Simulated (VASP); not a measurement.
# Hg (Pm-3m) in VASP: a series of runs

The runs below take Hg through relaxation of cell and atoms, single point, with PBEsol.

All numbers are computed with VASP 6.6.1; they aren't measurements. Logs are shortened: lines on timing, memory, paths and dates and some standing lists are left out, and cuts for length are marked.

### Step 1. The cell of the first run

It takes space group Pm-3m (No. 221, cubic). Conventional cell: a = 2.921 Å, b = 2.921 Å, c = 2.921 Å, α = 90.00°, β = 90.00°, γ = 90.00°. Within 3.8 Å of Hg (site symmetry m-3m) lie 6 Hg at 2.92 Å.

### Step 2. Relaxation of cell and atoms, PBEsol

INCAR

```
ALGO = Normal
EDIFF = 1E-7
EDIFFG = -0.01
ENCUT = 500
GGA = PS
GGA_COMPAT = F
IBRION = 2
ISIF = 3
ISMEAR = -1
LASPH = T
LCHARG = F
LREAL = F
LWAVE = F
NELM = 120
NELMIN = 4
NSW = 80
PREC = Accurate
SIGMA = 0.1
```

KPOINTS

```
k-points
0
Gamma
  11 11 11
```

POSCAR

```
Hg
1.0
    2.9208326038      0.0000000000      0.0000000000
    0.0000000000      2.9208326038      0.0000000000
    0.0000000000      0.0000000000      2.9208326038
Hg
1
Direct
    0.0000000000      0.0000000000      0.0000000000
```

Potentials or basis: VASP PAW PBE potentials, release 64 (Hg).

Command:

```console
cat potpaw_PBE.64/Hg/POTCAR > POTCAR
mpirun -np 1 vasp_std > vasp.out
```

OUTCAR:

```text
EDIFF = 1E-7
   EDIFFG = -0.01
   ENCUT = 500
   GGA = PS
   IBRION = 2
   ISIF = 3
   ISMEAR = -1
   LASPH = T
   LREAL = F
   NELM = 120
   NELMIN = 4
   NSW = 80
   PREC = Accurate

 ion  position               nearest neighbor table
   1  0.000  0.000  0.000-

  LATTYP: Found a simple cubic cell.
 ALAT       =     2.9208326038

  Lattice vectors:

 A1 = (   2.9208326038,   0.0000000000,   0.0000000000)
 A2 = (   0.0000000000,   2.9208326038,   0.0000000000)
 A3 = (   0.0000000000,   0.0000000000,   2.9208326038)

Analysis of symmetry for initial positions (statically):
=====================================================================
 Subroutine PRICEL returns:
 Original cell was already a primitive cell.

 Routine SETGRP: Setting up the symmetry group for a
 simple cubic supercell.

 Subroutine GETGRP returns: Found 48 space group operations
 (whereof 48 operations were pure point group operations)
 out of a pool of 48 trial point group operations.

The static configuration has the point symmetry O_h .

Analysis of symmetry for dynamics (positions and initial velocities):
=====================================================================
 Subroutine PRICEL returns:
 Original cell was already a primitive cell.

 Routine SETGRP: Setting up the symmetry group for a
 simple cubic supercell.

 Subroutine GETGRP returns: Found 48 space group operations
 (whereof 48 operations were pure point group operations)
 out of a pool of 48 trial point group operations.

The dynamic configuration has the point symmetry O_h .

 Subroutine INISYM returns: Found 48 space group operations
 (whereof 48 operations are pure point group operations),
 and found     1 'primitive' translations

----------------------------------------------------------------------------------------

                                     Primitive cell

  volume of cell :      24.9184

  direct lattice vectors                    reciprocal lattice vectors
     2.920832604  0.000000000  0.000000000     0.342368131  0.000000000  0.000000000
     0.000000000  2.920832604  0.000000000     0.000000000  0.342368131  0.000000000
     0.000000000  0.000000000  2.920832604     0.000000000  0.000000000  0.342368131

  length of vectors
     2.920832604  2.920832604  2.920832604     0.342368131  0.342368131  0.342368131

  position of ions in fractional coordinates (direct lattice)
     0.000000000  0.000000000  0.000000000

  ion indices of the primitive-cell ions
   primitive index   ion index
                 1           1

----------------------------------------------------------------------------------------

 KPOINTS: k-points

Automatic generation of k-mesh.
 Grid dimensions read from file:
 generate k-points for:   11   11   11

 Generating k-lattice:

  Cartesian coordinates                     Fractional coordinates (reciprocal lattice)
     0.031124376  0.000000000  0.000000000     0.090909091  0.000000000  0.000000000
     0.000000000  0.031124376  0.000000000     0.000000000  0.090909091  0.000000000
     0.000000000  0.000000000  0.031124376     0.000000000  0.000000000  0.090909091

  Length of vectors
     0.031124376  0.031124376  0.031124376

  Shift w.r.t. Gamma in fractional coordinates (k-lattice)
     0.000000000  0.000000000  0.000000000

 Subroutine IBZKPT returns following result:
 ===========================================

[... 47 lines left out ...]
   EDIFF  = 0.1E-06   stopping-criterion for ELM
   LREAL  =      F    real-space projection
   EDIFFG = -.1E-01   stopping-criterion for IOM
   NSW    =     80    number of steps for IOM
   IBRION =      2    ionic relax: 0-MD 1-quasi-New 2-CG
   NFREE  =      1    steps in history (QN), initial steepest desc. (CG)
   ISIF   =      3    stress and relaxation
   ISYM   =      2    0-nonsym 1-usesym 2-fastsym
   POTIM  = 0.5000    time-step for ionic-motion
   TEBEG  =    0.0;   TEEND  =   0.0 temperature during run
   PSTRESS=    0.0 pullay stress
   NELECT =      12.0000    total number of electrons
   NUPDOWN=      -1.0000    fix difference up-down
   EMIN   =  10.00;   EMAX   =-10.00  energy-range for DOS
   EFERMI =   0.00;   METHOD = LEGACY
   ISMEAR =    -1;   SIGMA  =   0.10  broadening in eV -4-tet -1-fermi 0-gaus
   EFERMI_NEDOS =   21; number of points for ismear=-14 and -15
   IALGO  =     38    algorithm
   IMIX   =      4    mixing-type and parameters
     AMIX     =   0.40;   BMIX     =  1.00
     AMIX_MAG =   1.60;   BMIX_MAG =  1.00
  volume/ion in A,a.u.               =      24.92       168.16
  Fermi-wavevector in a.u.,A,eV,Ry     =   1.283203  2.424901 22.403476  1.646609
  Thomas-Fermi vector in A             =   2.415469
   LORBIT       =      0    0 simple, 1 ext, 2 COOP (PROOUT), +10 PAW based schemes
   GGA     = PS    functional components
   LHFCALC =     F    Hartree Fock is set to
   AEXX    =    0.0000 exact exchange contribution
   IVDW    =     0    specifies the selected vdW correction
   LEPSILON=     F    determine dielectric tensor
   LRPA    =     F    only Hartree local field effects (RPA)
 conjugate gradient relaxation of ions
 non-spin polarized calculation
  energy-cutoff  :      500.00
  volume of cell :       24.92
 maximum number of plane-waves:       655
 NGX is ok and might be reduce to    24

--------------------------------------- Ionic step        1  -------------------------------------------

 number of electron      12.0000001 magnetization

 Free energy of the ion-electron system (eV)
  ---------------------------------------------------
  ext. energy  EPLUGINS =         0.00000000
  ---------------------------------------------------
  free energy    TOTEN  =        -0.55185779 eV

  energy without entropy =       -0.54297258  energy(sigma->0) =       -0.54741518

------------------------ aborting loop because EDIFF is reached ----------------------------------------

  FORCE on cell =-STRESS in cart. coord.  units (eV):
  Direction    XX          YY          ZZ          XY          YZ          ZX
  --------------------------------------------------------------------------------------
  -------------------------------------------------------------------------------------
  Total        0.2558483      0.2558483      0.2558483      0.0000000     -0.0000000      0.0000000
  in kB       16.4502709     16.4502709     16.4502709      0.0000000     -0.0000000      0.0000000
  external PRESSURE =      16.4502709 kB  Pullay stress =       0.0000000 kB

 VOLUME and BASIS-vectors are now :
 -----------------------------------------------------------------------------
  energy-cutoff  :      500.00
  volume of cell :       24.92
      direct lattice vectors                 reciprocal lattice vectors
     2.920832604  0.000000000  0.000000000     0.342368131  0.000000000  0.000000000
     0.000000000  2.920832604  0.000000000     0.000000000  0.342368131  0.000000000
     0.000000000  0.000000000  2.920832604     0.000000000  0.000000000  0.342368131

 POSITION                                       TOTAL-FORCE (eV/Angst)
 -----------------------------------------------------------------------------------
      0.00000      0.00000      0.00000         0.000000      0.000000      0.000000
 -----------------------------------------------------------------------------------
    total drift:                                0.000000     -0.000000      0.000000

  FREE ENERGIE OF THE ION-ELECTRON SYSTEM (eV)
  ---------------------------------------------------
  free  energy   TOTEN  =        -0.5518577891 eV

  energy  without entropy=       -0.5429725794  energy(sigma->0) =       -0.54741518

--------------------------------------- Ionic step        2  -------------------------------------------

 number of electron      11.9999997 magnetization

 Free energy of the ion-electron system (eV)
  ---------------------------------------------------
  ext. energy  EPLUGINS =         0.00000000
  ---------------------------------------------------
  free energy    TOTEN  =        -0.55630764 eV

  energy without entropy =       -0.54691832  energy(sigma->0) =       -0.55161298

 E-fermi :   1.8916     XC(G=0): -10.4721

 val. band max:        1.8761265437   @ k =   0.4545   0.4545   0.0909
 cond. band min:       2.2658774404   @ k =   0.4545   0.4545   0.1818
 fundamental gap:      0.3897508967
 Fermi energy:         1.8915684315

 k-point     1 :       0.0000    0.0000    0.0000
  band No.  band energies     occupation
      1      -6.7039      2.00000
      2      -6.1889      2.00000
      3      -6.1889      2.00000
      4      -3.8915      2.00000
      5      -3.8915      2.00000
      6      -3.8915      2.00000
      7      12.2456      0.00000
      8      12.2456      0.00000
      9      12.2456      0.00000
     10      15.7580      0.00000
[... 287 lines left out ...]
 k-point    24 :       0.2727    0.0909    0.0909
  band No.  band energies     occupation
      1      -5.9199      2.00000
      2      -5.8439      2.00000
      3      -4.6945      2.00000
      4      -4.3886      2.00000
      5      -4.0990      2.00000
      6      -3.9639      2.00000
      7       5.8512      0.00000
      8      12.2910      0.00000
      9      12.7222      0.00000
     10      18.0960      0.00000

 [... further k-points ...]

------------------------ aborting loop because EDIFF is reached ----------------------------------------

  FORCE on cell =-STRESS in cart. coord.  units (eV):
  Direction    XX          YY          ZZ          XY          YZ          ZX
  --------------------------------------------------------------------------------------
  -------------------------------------------------------------------------------------
  Total       -0.0065628     -0.0065628     -0.0065628      0.0000000      0.0000000     -0.0000000
  in kB       -0.4067212     -0.4067212     -0.4067212      0.0000000      0.0000000     -0.0000000
  external PRESSURE =      -0.4067212 kB  Pullay stress =       0.0000000 kB

 VOLUME and BASIS-vectors are now :
 -----------------------------------------------------------------------------
  energy-cutoff  :      500.00
  volume of cell :       25.85
      direct lattice vectors                 reciprocal lattice vectors
     2.956883854  0.000000000  0.000000000     0.338193872 -0.000000000  0.000000000
     0.000000000  2.956883854  0.000000000    -0.000000000  0.338193872  0.000000000
    -0.000000000 -0.000000000  2.956883854    -0.000000000 -0.000000000  0.338193872

 POSITION                                       TOTAL-FORCE (eV/Angst)
 -----------------------------------------------------------------------------------
      0.00000      0.00000      0.00000        -0.000000     -0.000000      0.000000
 -----------------------------------------------------------------------------------
    total drift:                                0.000000      0.000000      0.000000

  FREE ENERGIE OF THE ION-ELECTRON SYSTEM (eV)
  ---------------------------------------------------
  free  energy   TOTEN  =        -0.5563076410 eV

  energy  without entropy=       -0.5469183236  energy(sigma->0) =       -0.55161298

 reached required accuracy - stopping structural energy minimisation
```

Wall time 17 s (1 thread of Intel Xeon 8481C, shared host); peak memory 0.15 GiB.

Results:

```yaml
Free_energy: -0.5563 eV
Relaxed_volume: 25.85 Å³/atom
Relaxed_cell: a = 2.957 Å, b = 2.957 Å, c = 2.957 Å, α = 90.00°, β = 90.00°, γ = 90.00°
Space_group_after_relaxing_to_0.1_Å: Pm-3m (No. 221)
Energy_gained_by_relaxing: 4.4 meV/atom
Ionic_steps: 2
Pressure_after_relaxing: 0.0 GPa
Band_gap_on_the_k_mesh: zero (bands 6 and 7 overlap by 4.31 eV)
```

Step by step:
| step | energy change (eV) | largest force (eV/Å) | pressure (GPa) | volume (Å³) |
| --- | --- | --- | --- | --- |
| 1 | 0.0000 | 0.0000 | 1.65 | 24.92 |
| 2 | -0.0044 | 0.0000 | -0.04 | 25.85 |

Final structure:
```
CELL_PARAMETERS angstrom
2.95688 0.00000 0.00000
0.00000 2.95688 0.00000
0.00000 0.00000 2.95688
ATOMIC_POSITIONS crystal
Hg 0.00000 0.00000 0.00000
```

Levels at points of the mesh, in eV from the Fermi level:
```csv
k point,band 4,band 5,band 6,band 7,band 8,band 9
"(0.00, 0.00, 0.00)",-5.78,-5.78,-5.78,10.35,10.35,10.35
```

Caveat: the PAW data sets were made with another functional, which shifts forces and pressure a little; spin-orbit coupling is left out, which moves the levels of the heavy elements.

(Part 1 of 2 ends here.)

The gap in the log of VASP goes by the Fermi energy; the results here count the filled bands.